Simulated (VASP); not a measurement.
Input of a VASP 6.6.1 run:

INCAR

```
SYSTEM = CdSe
ALGO = Normal
EDIFF = 1E-6
ENCUT = 500
GGA = PE
GGA_COMPAT = .FALSE.
ISIF = 2
ISMEAR = 0
LASPH = .TRUE.
LCHARG = .FALSE.
LREAL = .FALSE.
LWAVE = .FALSE.
NBANDS = 26
NELM = 120
PREC = Accurate
SIGMA = 0.01
```

File KPOINTS:

```
k-points
0
G
  3 3 2
  0 0 0
```

POSCAR

```
CdSe
1.0
    4.3407184411      0.0000000000      0.0000000000
   -2.1703592206      3.7591724407      0.0000000000
    0.0000000000      0.0000000000      7.0766648630
Cd Se
2 2
Direct
    0.3333333333      0.6666666667      0.0045236755
    0.6666666667      0.3333333333      0.5045236755
    0.3333333333      0.6666666667      0.3804763245
    0.6666666667      0.3333333333      0.8804763245
```

Potentials or basis: VASP PAW PBE potentials, release 64 (Cd, Se).

Run with:

```bash
$ cat potpaw_PBE.64/Cd/POTCAR potpaw_PBE.64/Se/POTCAR > POTCAR
$ mpirun -np 1 vasp_std > vasp.out
```

Question: Estimate the largest force.

Answer: 0.056 eV/Å.

Question: Estimate the pressure.

Answer: 2.1 GPa.

Forces in eV/Å, atoms in the order of the input:
```
Cd   0.000  0.000  0.056
Cd   0.000  0.000  0.056
Se   0.000  0.000 -0.056
Se   0.000  0.000 -0.056
```

Caveat: the k points lie up to 0.56 Å⁻¹ apart.

Run time: the PBE single point behind this (4 atoms in its input) took 17 s on one MPI rank of Intel Xeon (Emerald Rapids). The host was shared with other jobs, which can slow a run.
